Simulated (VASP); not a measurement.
Runs of VASP 6.6.1 on BaF2. The structure is that of space group Fm-3m (No. 225), or close to it. The cells are those of the table. 

```tsv
cell	k mesh	smearing	gap on the mesh (eV)	pressure (GPa)
a = 4.232 Å, angles 60.0°, 3 atoms	8 × 8 × 8	gaussian 0.02 eV	(b)	11.0
a = 4.066 Å, angles 60.0°, 3 atoms	8 × 8 × 8	gaussian 0.02 eV	7.48	27.0
a = 4.305 Å, angles 60.0°, 3 atoms	6 × 6 × 6	gaussian 0.02 eV	(a)	6.3
a = 4.066 Å, angles 60.0°, 3 atoms	8 × 8 × 8	fermi-dirac 0.02 eV	7.48	27.0
a = 4.232 Å, angles 60.0°, 3 atoms	6 × 6 × 6	gaussian 0.1 eV	7.25	11.0
a = 4.066 Å, angles 60.0°, 3 atoms	6 × 6 × 6	gaussian 0.1 eV	7.52	27.0
```

Alike in all rows: task single point; level PBE; potentials or basis VASP PAW PBE potentials, release 64 (Ba_sv, F); no spin polarisation; cutoff (eV) 600.

Fill in the values left out.

(a) 7.02; (b) 7.21.

Caveats: spin-orbit coupling is left out, which moves the levels of the heavy elements.

A k mesh can miss the band edges, and the runs leave out spin-orbit coupling on Ba.

Cost: 6 timed runs behind this (PBE single point; inputs of 3 atoms) took 14 s to 1.8 min of wall time each (median 36 s), on one MPI rank of various AMD EPYC and Intel Xeon processors. Launch command: `mpirun -np 1 vasp_std > vasp.out`. The hosts were shared with other jobs.
